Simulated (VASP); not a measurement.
Crystal: Bi.

```
CELL_PARAMETERS angstrom
3.25730 0.00000 0.00000
0.00000 3.25730 0.00000
0.00000 0.00000 3.25730
ATOMIC_POSITIONS crystal
Bi 0.00000 0.00000 0.00000
```

This isn't the form of Bi at room conditions, which is rhombohedral.

| Property | Result |
| --- | --- |
| Program | VASP 6.6.1 |
| Task | relaxation of cell and atoms |
| Functional | LDA |
| Potentials or basis | VASP PAW LDA potentials, release 64 (Bi_d) |
| Cutoff | 500 eV |
| k mesh | 12 × 12 × 12 |
| Occupations | fermi-dirac, width 0.05 eV |
| Spin | no spin polarisation |

At the start: pressure -2.7 GPa; volume 34.56 Å³/atom.

Q: Where does the relaxation end?

A: Over 3 steps the energy falls by 16.2 meV/atom and the volume is 32.74 Å³/atom (-5.3 %); space group Pm-3m (No. 221, to 0.1 Å) before and after.

Step by step:
| step | energy change (eV) | largest force (eV/Å) | pressure (GPa) | volume (Å³) |
| --- | --- | --- | --- | --- |
| 1 | 0.0000 | 0.0000 | -2.71 | 34.56 |
| 2 | -0.0102 | 0.0000 | 1.96 | 31.72 |
| 3 | -0.0162 | 0.0000 | 0.01 | 32.74 |

Final structure:
```cif
data_structure
_symmetry_space_group_name_H-M 'P 1'
_symmetry_Int_Tables_number 1
_cell_length_a 3.1992
_cell_length_b 3.1992
_cell_length_c 3.1992
_cell_angle_alpha 90.000
_cell_angle_beta 90.000
_cell_angle_gamma 90.000
_cell_volume 32.74
loop_
_atom_site_label
_atom_site_type_symbol
_atom_site_fract_x
_atom_site_fract_y
_atom_site_fract_z
_atom_site_occupancy
Bi1 Bi 0.00000 0.00000 0.00000 1
```

The LDA cell relaxation behind this took 19 s of wall time on one MPI rank of Intel Xeon 8481C. Command: `mpirun -np 1 vasp_std > vasp.out`. The host was shared with other jobs.
